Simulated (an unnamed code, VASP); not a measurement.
**Zr: VASP beside the unnamed code**

```
Zr
1.0
    -1.82810    1.82810    1.81000
     1.82810   -1.82810    1.81000
     1.82810    1.82810   -1.81000
Zr
1
Direct
  0.00000 0.00000 0.00000
```

Change from the starting cell: equal xx and yy strain of +1 %, crystal datasets.

Alike in both runs: task electric field gradients; functional LDA; k mesh 16 × 16 × 16; occupations fermi-dirac, width 0.03 eV; no spin polarisation.

|  | VASP | unnamed code |
| --- | --- | --- |
| version | VASP 6.6.1 | unnamed code |
| potentials or method | VASP PAW LDA potentials, release 64 (Zr_sv), cutoff 520 eV | all-electron PAW with datasets made for the crystal, scalar-relativistic |

The unnamed code gave:

| Item | Value |
| --- | --- |
| pressure (GPa) | -10.8 |
| traceless stress, the component that is largest in VASP (GPa) | -0.18 |
| size of Vzz on the site where it differs most (V/Å²) | 0.9 |

What did VASP give for the same quantities?

Pressure (GPa): -10.8; traceless stress, the component that is largest in VASP (GPa): -0.17; size of Vzz on the site where it differs most (V/Å²): 0.8.

LDA's correlation is that of Perdew and Zunger in VASP and of Perdew and Wang (1992) in the unnamed code. The unnamed code ran all-electron here, and VASP with PAW potentials.

Run times:

|  | VASP | unnamed code |
| --- | --- | --- |
| wall time | not given | 12 s |
| run on | 1 core | 1 thread |
| processor | Intel Xeon 6975P-C (Granite Rapids) | Arm Neoverse V2 |
| launch command | `mpirun -np 1 vasp_std > vasp.out` | `dft run input.yaml --threads 1 --pin off --max-ram 3072MiB --backend cpu --events-out ev --progress --plain --runs-dir out` |

Each run was timed once on a host shared with other jobs, which can slow it. A time includes anything else that the run computed. The unnamed code was a development build.
